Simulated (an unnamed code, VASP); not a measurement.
# Two plane-wave programs on TaN

Contents of POSCAR:

```
TaN
1.0
    5.4596113163      0.0000000000      0.0000000000
   -2.7298056581      4.7281620947      0.0000000000
    0.0000000000      0.0000000000      3.0558772377
Ta N
3 3
Direct
    0.3333333333      0.6666666667      0.5000000000
    0.6666666667      0.3333333333      0.5000000000
    0.0000000000      0.0000000000      0.0000000000
    0.3924063645      0.0000000000      0.0000000000
    0.6075936355      0.6075936355      0.0000000000
    0.0000000000      0.3924063645      0.0000000000
```

INCAR.step1

```
SYSTEM = TaN
ALGO = Normal
EDIFF = 1E-5
ENCUT = 660
GGA = PE
GGA_COMPAT = .False.
ISMEAR = 0
LASPH = .True.
LCHARG = .False.
LREAL = .False.
LWAVE = .True.
NBANDS = 33
NELM = 120
PREC = Accurate
SIGMA = 0.15
```

File INCAR.step2:

```
SYSTEM = TaN
ALGO = Normal
EDIFF = 1E-6
ENCUT = 660
GGA_COMPAT = .False.
ISIF = 2
ISMEAR = 0
ISTART = 1
LASPH = .True.
LCHARG = .True.
LELF = .True.
LMIXTAU = .True.
LREAL = .False.
LVHAR = .True.
LWAVE = .False.
METAGGA = R2SCAN
NBANDS = 33
NELM = 120
PREC = Accurate
SIGMA = 0.15
```

File KPOINTS:

```
k-points
0
Gamma
  12 12 16
  0 0 0
```

Input for the unnamed code:

```yaml
crystal:
  lattice:
    - [5.4596113163, 0.0, 0.0]
    - [-2.7298056581, 4.7281620947, 0.0]
    - [0.0, 0.0, 3.0558772377]
  atoms:
    - { symbol: Ta, position: [0.3333333333, 0.6666666667, 0.5] }
    - { symbol: Ta, position: [0.6666666667, 0.3333333333, 0.5] }
    - { symbol: Ta, position: [0.0, 0.0, 0.0] }
    - { symbol: "N", position: [0.3924063645, 0.0, 0.0] }
    - { symbol: "N", position: [0.6075936355, 0.6075936355, 0.0] }
    - { symbol: "N", position: [0.0, 0.3924063645, 0.0] }
basis:
  ecutwfc: 500
kpoints:
  mp_grid: { grid: [12, 12, 16] }
hamiltonian:
  xc: r2scan
scf:
  occupations: { method: gaussian, width: 0.15 }
output:
  forces: true
  stress: true
  eigenvalues: true
```

Change from the starting cell: strain +0.050 along x and y, +0.050 along z, atoms carried along.

Alike in both runs: task single point; functional r2SCAN; k mesh 12 × 12 × 16; occupations gaussian, width 0.15 eV; no spin polarisation.

|  | VASP | unnamed code |
| --- | --- | --- |
| version | VASP 6.6.1 | unnamed code |
| potentials or method | VASP PAW PBE potentials, release 64 (Ta_pv, N) | scalar-relativistic, plane waves, PAW |
| plane-wave cutoff (eV) | 660 | 500 |
| valence electrons in the cell | 48 | 54 |

The unnamed code gave:

- gap on the k mesh at the Fermi level (eV): none
- pressure (GPa): -35.7
- traceless stress, the component that is largest in VASP (GPa): -1.37
- rms of the force components (eV/Å): 0.226

Question: What did VASP give for the same quantities?

Answer: gap on the k mesh at the Fermi level (eV): none; pressure (GPa): -34.8; traceless stress, the component that is largest in VASP (GPa): -1.41; rms of the force components (eV/Å): 0.228.

VASP's potentials were made for PBE, not for r2SCAN. Atom by atom the forces differ by 0.002 eV/Å (rms over components). A gap of «none» marks a metal or a gap that the smearing closes. Both programs put the cell under strong tension, so it lies far from rest at this level. VASP's potentials hold 48 valence electrons a cell and the unnamed code's 54, so a difference there can come from the potentials and not from the codes.

Neither program's run includes spin-orbit coupling. Noted on VASP's run: the cell as given lies far from equilibrium.

Run times:

|  | unnamed code | VASP |
| --- | --- | --- |
| wall time | 47 s | not given |
| run on | 2 threads | 1 core |
| processor | Intel Xeon Platinum 8259CL (Skylake/Cascade Lake) | virtual AMD Turin |
| launch command | `dft run input.yaml --threads 2 --pin off --max-ram 5120MiB --backend cpu --events-out ev --progress --plain --runs-dir out` | `mpirun -np 1 vasp_std > vasp.out` |

Each time is that of a single run on a host shared with other jobs, which can slow it. A time includes anything else that the run computed. The unnamed code was a development build.
